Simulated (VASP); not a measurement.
Here is a VASP 6.6.1 calculation.

INCAR

```
SYSTEM = ZrO2
PREC     = Accurate       ! precision mode
ENCUT    = 520            ! plane-wave cutoff, eV
EDIFF    = 1E-8           ! SCF threshold, eV
ISMEAR   = -1             ! smearing method
SIGMA    = 0.02           ! smearing width, eV
LREAL    = .False.        ! projectors in reciprocal space
LASPH    = .True.         ! aspherical terms in the spheres
NELM     = 100            ! most SCF steps
ALGO     = Normal         ! electronic algorithm
ISIF     = 2              ! what is computed and relaxed
LWAVE    = .False.        ! write WAVECAR
LCHARG   = .False.        ! write CHGCAR
GGA      = PE             ! functional
LEFG     = .True.       
NBANDS   = 60             ! bands
```

File KPOINTS:

```
regular mesh
0
Gamma
  4 5 5
  0 0 0
```

The input POSCAR:

```
ZrO2
1.0
    5.2600000000      0.0000000000      0.0000000000
    0.0000000000      5.0680000000      0.0000000000
    0.0000000000      0.0000000000      5.0770000000
Zr O
4 8
Direct
    0.9700000000      0.7330000000      0.7500000000
    0.0300000000      0.2670000000      0.2500000000
    0.4700000000      0.2670000000      0.7500000000
    0.5300000000      0.7330000000      0.2500000000
    0.6390000000      0.9320000000      0.8940000000
    0.3610000000      0.0680000000      0.3940000000
    0.1390000000      0.0680000000      0.8940000000
    0.8610000000      0.9320000000      0.3940000000
    0.7710000000      0.4630000000      0.0000000000
    0.2290000000      0.5370000000      0.5000000000
    0.2710000000      0.5370000000      0.0000000000
    0.7290000000      0.4630000000      0.5000000000
```

Potentials or basis: VASP PAW PBE potentials, release 64 (Zr_sv, O).

The run is started by

```bash
$ cat potpaw_PBE.64/Zr_sv/POTCAR potpaw_PBE.64/O/POTCAR > POTCAR
$ mpirun -np 1 vasp_std > vasp.out
```

Problem. Estimate the band gap on the k mesh.

Solution. 3.87 eV, indirect (least direct gap 4.07 eV).

Problem. Predict the pressure.

Solution. 6.5 GPa.

Problem. Predict the largest force.

Solution. 0.233 eV/Å.

Forces in eV/Å, atoms in the order of the input:
```
Zr   0.003  0.175  0.154
Zr  -0.003 -0.175  0.154
Zr   0.003 -0.175  0.154
Zr  -0.003  0.175  0.154
O   -0.188  0.117 -0.030
O    0.188 -0.117 -0.030
O   -0.188 -0.117 -0.030
O    0.188  0.117 -0.030
O   -0.083 -0.005 -0.124
O    0.083  0.005 -0.124
O   -0.083  0.005 -0.124
O    0.083 -0.005 -0.124
```

Caveat: without QUAD_EFG the Cq values of the log hold for a quadrupole moment of 1 mb, not for the nuclei. A k mesh can miss the band edges.

The VASP run behind this (12 atoms in its input) took 3.8 min (wall time) on one MPI rank of Intel Xeon Platinum 8488C (Sapphire Rapids). The host was shared with other jobs.
